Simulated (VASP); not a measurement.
# Ni (Fd-3m) in VASP: a series of runs

Runs on Ni. Level: r2SCAN. Tasks: single point.

All numbers are computed with VASP 6.6.1; they aren't measurements. Logs are shortened: lines on timing, memory, paths and dates and some standing lists are left out, and cuts for length are marked.

### Step 1. The cell of the first run

Symmetry: Fd-3m, No. 227, cubic system. Conventional cell: a = 4.805 Å, b = 4.805 Å, c = 4.805 Å, α = 90.00°, β = 90.00°, γ = 90.00°. Ni (site symmetry -43m) has 4 Ni at 2.08 Å within 2.8 Å.

### Step 2. Single point, r2SCAN (volume scaled by 0.88)

File POSCAR:

```
Ni
1.0
    0.0000000000      2.4026114833      2.4026114833
    2.4026114833      0.0000000000      2.4026114833
    2.4026114833      2.4026114833      0.0000000000
Ni
2
Direct
    0.1250000000      0.1250000000      0.1250000000
    0.8750000000      0.8750000000      0.8750000000
```

File INCAR.step1:

```
PREC = Accurate
ENCUT = 520
ISMEAR = -1
SIGMA = 0.1
LREAL = False
LASPH = True
NELM = 80
NBANDS = 17
GGA = PE
ALGO = Normal
EDIFF = 1E-4
LWAVE = True
LCHARG = False
```

File INCAR.step2:

```
PREC = Accurate
ENCUT = 520
EDIFF = 1E-7
ISMEAR = -1
SIGMA = 0.1
LREAL = False
LASPH = True
NELM = 80
ALGO = Normal
ISIF = 2
LWAVE = False
LCHARG = True
METAGGA = R2SCAN
LMIXTAU = True
LELF = True
LVHAR = True
NBANDS = 17
ISTART = 1
```

File KPOINTS:

```
regular mesh
0
Gamma
  12 12 12
```

Potentials or basis: VASP PAW PBE potentials, release 64 (Ni).

Run with:

```console
$ cat potpaw_PBE.64/Ni/POTCAR > POTCAR
$ cp INCAR.step1 INCAR
$ mpirun -np 1 vasp_std > vasp.out
$ cp INCAR.step2 INCAR
$ mpirun -np 1 vasp_std > vasp.out
```

OUTCAR:

```text
PREC = Accurate
   ENCUT = 520
   EDIFF = 1E-7
   ISMEAR = -1
   LREAL = False
   LASPH = True
   NELM = 80
   ISIF = 2
   METAGGA = R2SCAN
   ISTART = 1

 ion  position               nearest neighbor table
   1  0.125  0.125  0.125-   2 2.08   2 2.08   2 2.08   2 2.08
   2  0.875  0.875  0.875-   1 2.08   1 2.08   1 2.08   1 2.08

  LATTYP: Found a face centered cubic cell.
 ALAT       =     4.8052229666

  Lattice vectors:

 A1 = (   0.0000000000,   2.4026114833,   2.4026114833)
 A2 = (   2.4026114833,   0.0000000000,   2.4026114833)
 A3 = (   2.4026114833,   2.4026114833,   0.0000000000)

Analysis of symmetry for initial positions (statically):
=====================================================================
 Subroutine PRICEL returns:
 Original cell was already a primitive cell.

 Routine SETGRP: Setting up the symmetry group for a
 face centered cubic supercell.

 Subroutine GETGRP returns: Found 48 space group operations
 (whereof 12 operations were pure point group operations)
 out of a pool of 48 trial point group operations.

The static configuration has the point symmetry D_3d.
 The point group associated with its full space group is O_h .

Analysis of symmetry for dynamics (positions and initial velocities):
=====================================================================
 Subroutine PRICEL returns:
 Original cell was already a primitive cell.

 Routine SETGRP: Setting up the symmetry group for a
 face centered cubic supercell.

 Subroutine GETGRP returns: Found 48 space group operations
 (whereof 12 operations were pure point group operations)
 out of a pool of 48 trial point group operations.

The dynamic configuration has the point symmetry D_3d.
 The point group associated with its full space group is O_h .

 Subroutine INISYM returns: Found 48 space group operations
 (whereof 12 operations are pure point group operations),
 and found     1 'primitive' translations

----------------------------------------------------------------------------------------

                                     Primitive cell

  volume of cell :      27.7384

  direct lattice vectors                    reciprocal lattice vectors
     0.000000000  2.402611483  2.402611483    -0.208106888  0.208106888  0.208106888
     2.402611483  0.000000000  2.402611483     0.208106888 -0.208106888  0.208106888
     2.402611483  2.402611483  0.000000000     0.208106888  0.208106888 -0.208106888

  length of vectors
     3.397805745  3.397805745  3.397805745     0.360451704  0.360451704  0.360451704

  position of ions in fractional coordinates (direct lattice)
     0.125000000  0.125000000  0.125000000
     0.875000000  0.875000000  0.875000000

  ion indices of the primitive-cell ions
   primitive index   ion index
                 1           1
                 2           2

----------------------------------------------------------------------------------------

 KPOINTS: regular mesh

Automatic generation of k-mesh.
 Grid dimensions read from file:
 generate k-points for:   12   12   12

 Generating k-lattice:

  Cartesian coordinates                     Fractional coordinates (reciprocal lattice)
    -0.017342241  0.017342241  0.017342241     0.083333333  0.000000000  0.000000000
     0.017342241 -0.017342241  0.017342241     0.000000000  0.083333333  0.000000000
     0.017342241  0.017342241 -0.017342241     0.000000000  0.000000000  0.083333333

  Length of vectors
     0.030037642  0.030037642  0.030037642

  Shift w.r.t. Gamma in fractional coordinates (k-lattice)
     0.000000000  0.000000000  0.000000000

 Subroutine IBZKPT returns following result:
 ===========================================

 Found     72 irreducible k-points:

 Following reciprocal coordinates:
            Coordinates               Weight
  0.000000  0.000000  0.000000      1.000000
  0.083333  0.000000  0.000000      8.000000
  0.166667  0.000000  0.000000      8.000000
  0.250000  0.000000  0.000000      8.000000
  0.333333  0.000000  0.000000      8.000000
  0.416667  0.000000  0.000000      8.000000
[... 16 lines left out ...]
  0.500000  0.166667  0.000000     24.000000
 -0.416667  0.166667  0.000000     24.000000
 [... further k-points ...]
   k-points           NKPTS =     72   k-points in BZ     NKDIM =     72   number of bands    NBANDS=     17
   number of dos      NEDOS =    301   number of ions     NIONS =      2
   total plane-waves  NPLWV =  21952
   dimension x,y,z NGX =    28 NGY =   28 NGZ =   28
   dimension x,y,z NGXF=    56 NGYF=   56 NGZF=   56
   ions per type =               2
   NGX,Y,Z   is equivalent  to a cutoff of  13.70, 13.70, 13.70 a.u.
   NGXF,Y,Z  is equivalent  to a cutoff of  27.40, 27.40, 27.40 a.u.
 SYSTEM =  unknown system
   PREC   = accura    normal or accurate (medium, high low for compatibility)
   ISTART =      1    job   : 0-new  1-cont  2-samecut
   ICHARG =      0    charge: 1-file 2-atom 10-const
   ISPIN  =      1    spin polarized calculation?
   LNONCOLLINEAR =      F non collinear calculations
   LSORBIT =      F    spin-orbit coupling
   LASPH  =      T    aspherical Exc in radial PAW
   ENCUT  =  520.0 eV  38.22 Ry    6.18 a.u.   6.32  6.32  6.32*2*pi/ulx,y,z
   NELM   =     80;   NELMIN=  2; NELMDL=  0     # of ELM steps
   EDIFF  = 0.1E-06   stopping-criterion for ELM
   LREAL  =      F    real-space projection
   EDIFFG = 0.1E-05   stopping-criterion for IOM
   NSW    =      0    number of steps for IOM
   IBRION =     -1    ionic relax: 0-MD 1-quasi-New 2-CG
   NFREE  =      0    steps in history (QN), initial steepest desc. (CG)
   ISIF   =      2    stress and relaxation
   ISYM   =      2    0-nonsym 1-usesym 2-fastsym
   POTIM  = 0.5000    time-step for ionic-motion
   TEBEG  =    0.0;   TEEND  =   0.0 temperature during run
   PSTRESS=    0.0 pullay stress
   NELECT =      20.0000    total number of electrons
   NUPDOWN=      -1.0000    fix difference up-down
   EMIN   =  10.00;   EMAX   =-10.00  energy-range for DOS
   EFERMI =   0.00;   METHOD = LEGACY
   ISMEAR =    -1;   SIGMA  =   0.10  broadening in eV -4-tet -1-fermi 0-gaus
   EFERMI_NEDOS =   21; number of points for ismear=-14 and -15
   IALGO  =     38    algorithm
   IMIX   =      4    mixing-type and parameters
     AMIX     =   0.40;   BMIX     =  1.00
     AMIX_MAG =   1.60;   BMIX_MAG =  1.00
  volume/ion in A,a.u.               =      13.87        93.59
  Fermi-wavevector in a.u.,A,eV,Ry     =   1.467995  2.774109 29.320687  2.155010
  Thomas-Fermi vector in A             =   2.583546
   LORBIT       =      0    0 simple, 1 ext, 2 COOP (PROOUT), +10 PAW based schemes
   METAGGA = R2SCAN    functional components
   LHFCALC =     F    Hartree Fock is set to
   AEXX    =    0.0000 exact exchange contribution
   IVDW    =     0    specifies the selected vdW correction
   LEPSILON=     F    determine dielectric tensor
   LRPA    =     F    only Hartree local field effects (RPA)
 non-spin polarized calculation
  energy-cutoff  :      520.00
  volume of cell :       27.74
 maximum number of plane-waves:       760
 NGX is ok and might be reduce to    28
   NGX = 13   NGY = 13   NGZ = 13

 number of electron      19.9999983 magnetization

 Free energy of the ion-electron system (eV)
  ---------------------------------------------------
  ext. energy  EPLUGINS =         0.00000000
  ---------------------------------------------------
  free energy    TOTEN  =       -20.97570451 eV

  energy without entropy =      -20.78748722  energy(sigma->0) =      -20.88159587

 E-fermi :   6.2806     XC(G=0): -12.3524

 val. band max:        6.2795402643   @ k =  -0.3333   0.1667   0.0000
 cond. band min:       6.2824168010   @ k =  -0.3333   0.4167   0.0833
 fundamental gap:      0.0028765368
 Fermi energy:         6.2805534557

 k-point     1 :       0.0000    0.0000    0.0000
  band No.  band energies     occupation
      1      -1.2725      2.00000
      2       2.8684      2.00000
      3       2.8684      2.00000
      4       2.9919      2.00000
      5       2.9919      2.00000
      6       2.9919      2.00000
[... 9 lines left out ...]
     16      20.6961      0.00000
     17      20.6961      0.00000

 k-point     2 :       0.0833    0.0000    0.0000
  band No.  band energies     occupation
      1      -1.1250      2.00000
      2       2.7734      2.00000
      3       2.7734      2.00000
      4       3.0004      2.00000
      5       3.1200      2.00000
      6       3.1200      2.00000
[... 9 lines left out ...]
     16      21.8113      0.00000
     17      21.8113      0.00000

 k-point     3 :       0.1667    0.0000    0.0000
  band No.  band energies     occupation
      1      -0.6916      2.00000
      2       2.6923      2.00000
      3       2.6923      2.00000
      4       3.0322      2.00000
      5       3.2778      2.00000
      6       3.2778      2.00000
[... 9 lines left out ...]
     16      22.8410      0.00000
     17      22.8411      0.00000

 k-point     4 :       0.2500    0.0000    0.0000
  band No.  band energies     occupation
      1      -0.0046      2.00000
      2       2.6782      2.00000
      3       2.6782      2.00000
      4       3.0984      2.00000
      5       3.3567      2.00000
      6       3.3567      2.00000
[... 9 lines left out ...]
     16      22.2739      0.00000
     17      22.2740      0.00000
[... 343 lines left out ...]
      1       1.5664      2.00000
      2       2.3692      2.00000
      3       3.0366      2.00000
      4       3.0790      2.00000
      5       3.3083      2.00000
      6       3.6116      2.00000
[... 9 lines left out ...]
     16      23.0747      0.00000
     17      24.1631      0.00000

 k-point    23 :       0.5000    0.1667    0.0000
  band No.  band energies     occupation
      1       2.2424      2.00000
      2       2.4044      2.00000
      3       2.9395      2.00000
      4       3.0065      2.00000
      5       3.3869      2.00000
      6       3.5309      2.00000
[... 9 lines left out ...]
     16      23.4026      0.00000
     17      24.1851      0.00000

 k-point    24 :      -0.4167    0.1667    0.0000
  band No.  band energies     occupation
      1       2.2592      2.00000
      2       2.6389      2.00000
      3       2.7827      2.00000
      4       2.9576      2.00000
      5       3.4109      2.00000
      6       3.5262      2.00000
[... 9 lines left out ...]
     16      22.8638      0.00000
     17      24.1686      0.00000

 [... further k-points ...]
[... 5 lines left out ...]
  --------------------------------------------------------------------------------------
  -------------------------------------------------------------------------------------
  Total        3.0828373      3.0828373      3.0828373     -0.0000000     -0.0000000     -0.0000000
  in kB      178.0658114    178.0658114    178.0658114     -0.0000000     -0.0000000     -0.0000000
  external PRESSURE =     178.0658114 kB  Pullay stress =       0.0000000 kB

 VOLUME and BASIS-vectors are now :
 -----------------------------------------------------------------------------
  energy-cutoff  :      520.00
  volume of cell :       27.74
      direct lattice vectors                 reciprocal lattice vectors
     0.000000000  2.402611483  2.402611483    -0.208106888  0.208106888  0.208106888
     2.402611483  0.000000000  2.402611483     0.208106888 -0.208106888  0.208106888
     2.402611483  2.402611483  0.000000000     0.208106888  0.208106888 -0.208106888

 POSITION                                       TOTAL-FORCE (eV/Angst)
 -----------------------------------------------------------------------------------
      0.60065      0.60065      0.60065        -0.000000      0.000000     -0.000000
      4.20457      4.20457      4.20457         0.000000     -0.000000      0.000000
 -----------------------------------------------------------------------------------
    total drift:                                0.000000      0.000000     -0.000000

  FREE ENERGIE OF THE ION-ELECTRON SYSTEM (eV)
  ---------------------------------------------------
  free  energy   TOTEN  =       -20.9757045141 eV

  energy  without entropy=      -20.7874872213  energy(sigma->0) =      -20.88159587
```

Run time: 2.1 min. Hardware: 1 thread of Intel Xeon Platinum 8488C (Sapphire Rapids), shared host; peak memory 0.17 GiB.

Results:

* Free energy: -20.9757 eV
* Pressure: 17.8 GPa
* Band gap on the k mesh: zero (band 10 reaches 6.39 eV, above the bottom of band 11 at 6.01 eV)

Levels at points of the mesh, in eV from the Fermi level:
| k point | band 6 | band 7 | band 8 | band 9 | band 10 | band 11 | band 12 | band 13 | band 14 | band 15 |
| --- | --- | --- | --- | --- | --- | --- | --- | --- | --- | --- |
| (0.00, 0.00, 0.00) | -3.29 | -1.38 | -1.38 | -1.38 | -0.10 | -0.10 | 14.09 | 14.09 | 14.09 | 14.42 |
| (0.50, 0.00, 0.00) | -3.26 | -1.75 | -0.97 | -0.97 | -0.27 | -0.27 | 1.23 | 10.30 | 10.30 | 13.82 |
| (0.50, 0.50, 0.00) | -2.41 | -1.70 | -1.70 | -0.10 | -0.10 | 1.71 | 1.71 | 5.17 | 5.17 | 11.12 |

Caveat: the PAW data sets were made with another functional, which shifts forces and pressure a little; the run has no spin polarisation. Spin polarisation is off, so any magnetic state and its effect on volume and gap are missing.

### Step 3. Single point, r2SCAN (volume scaled by 0.92)

File POSCAR:

```
Ni
1.0
    0.0000000000      2.4384766438      2.4384766438
    2.4384766438      0.0000000000      2.4384766438
    2.4384766438      2.4384766438      0.0000000000
Ni
2
Direct
    0.1250000000      0.1250000000      0.1250000000
    0.8750000000      0.8750000000      0.8750000000
```

File INCAR.step1:

```
SYSTEM = Ni
PREC = Accurate
ENCUT = 520
ISMEAR = -1
SIGMA = 0.1
LREAL = .FALSE.
LASPH = .TRUE.
NELM = 60
NBANDS = 17
GGA = PE
ALGO = Normal
EDIFF = 1E-4
LWAVE = .TRUE.
LCHARG = .FALSE.
```

File INCAR.step2:

```
SYSTEM = Ni
PREC = Accurate
ENCUT = 520
EDIFF = 1E-6
ISMEAR = -1
SIGMA = 0.1
LREAL = .FALSE.
LASPH = .TRUE.
NELM = 60
ALGO = Normal
ISIF = 2
LWAVE = .FALSE.
LCHARG = .FALSE.
METAGGA = R2SCAN
LMIXTAU = .TRUE.
NBANDS = 17
ISTART = 1
```

File KPOINTS:

```
regular mesh
0
G
  12 12 12
  0 0 0
```

Potentials or basis: VASP PAW PBE potentials, release 64 (Ni).

Run with:

```console
$ cat potpaw_PBE.64/Ni/POTCAR > POTCAR
$ cp INCAR.step1 INCAR
$ mpirun -np 1 vasp_std > vasp.out
$ cp INCAR.step2 INCAR
$ mpirun -np 1 vasp_std > vasp.out
```

Wall time 1.8 min (1 thread of Intel Xeon Platinum 8488C (Sapphire Rapids), shared host); peak memory 0.17 GiB.

It converged, with:

```yaml
Free_energy: -21.0858 eV
Pressure: 10.6 GPa
Band_gap_on_the_k_mesh: zero (band 10 reaches 5.87 eV, above the bottom of band 11 at 5.51 eV)
```

Levels at points of the mesh, in eV from the Fermi level:
```csv
k point,band 6,band 7,band 8,band 9,band 10,band 11,band 12,band 13,band 14,band 15
"(0.00, 0.00, 0.00)",-3.11,-1.30,-1.30,-1.30,-0.11,-0.11,13.63,13.63,13.63,14.02
"(0.50, 0.00, 0.00)",-3.06,-1.63,-0.92,-0.92,-0.26,-0.26,1.16,9.96,9.96,13.61
"(0.50, 0.50, 0.00)",-2.32,-1.60,-1.60,-0.09,-0.09,1.65,1.65,5.08,5.08,10.81
```

Caveat: the PAW data sets were made with another functional, which shifts forces and pressure a little; the run has no spin polarisation. Spin polarisation is off, so any magnetic state and its effect on volume and gap are missing.

### Step 4. Single point, r2SCAN (volume scaled by 0.96)

File POSCAR:

```
Ni
1.0
    0.0000000000      2.4733167315      2.4733167315
    2.4733167315      0.0000000000      2.4733167315
    2.4733167315      2.4733167315      0.0000000000
Ni
2
Direct
    0.1250000000      0.1250000000      0.1250000000
    0.8750000000      0.8750000000      0.8750000000
```

File INCAR.step1:

```
SYSTEM = Ni
PREC = Accurate ; ENCUT = 520
ISMEAR = -1 ; SIGMA = 0.1
LREAL = .False. ; LASPH = .True.
NELM = 80 ; NBANDS = 17
GGA = PE ; ALGO = Normal
EDIFF = 1E-4 ; LWAVE = .True.
LCHARG = .False.
```

File INCAR.step2:

```
SYSTEM = Ni
PREC = Accurate ; ENCUT = 520
EDIFF = 1E-6 ; ISMEAR = -1
SIGMA = 0.1 ; LREAL = .False.
LASPH = .True. ; NELM = 80
ALGO = Normal ; ISIF = 2
LWAVE = .False. ; LCHARG = .True.
METAGGA = R2SCAN ; LMIXTAU = .True.
LELF = .True. ; LVHAR = .True.
NBANDS = 17 ; ISTART = 1
```

File KPOINTS:

```
regular mesh
0
Gamma
  12 12 12
  0 0 0
```

Run with:

```console
$ cat potpaw_PBE.64/Ni/POTCAR > POTCAR
$ cp INCAR.step1 INCAR
$ mpirun -np 1 vasp_std > vasp.out
$ cp INCAR.step2 INCAR
$ mpirun -np 1 vasp_std > vasp.out
```

Run time: 1.7 min. Hardware: 1 thread of Intel Xeon Platinum 8488C (Sapphire Rapids), shared host; peak memory 0.18 GiB.

Results (log left out):

- Free energy: -21.1443 eV
- Pressure: 4.8 GPa
- Band gap on the k mesh: zero (band 10 reaches 5.39 eV, above the bottom of band 11 at 5.05 eV)

Levels at points of the mesh, in eV from the Fermi level:
```csv
k point,band 8,band 9,band 10,band 11,band 12,band 13
"(0.00, 0.00, 0.00)",-1.22,-1.22,-0.11,-0.11,13.20,13.20
"(0.50, 0.00, 0.00)",-0.87,-0.87,-0.25,-0.25,1.09,9.66
"(0.50, 0.50, 0.00)",-1.51,-0.09,-0.09,1.59,1.59,4.99
```

Caveat: the PAW data sets were made with another functional, which shifts forces and pressure a little; the run has no spin polarisation. Spin polarisation is off, so any magnetic state and its effect on volume and gap are missing.

(Part 1 of 2 ends here.)
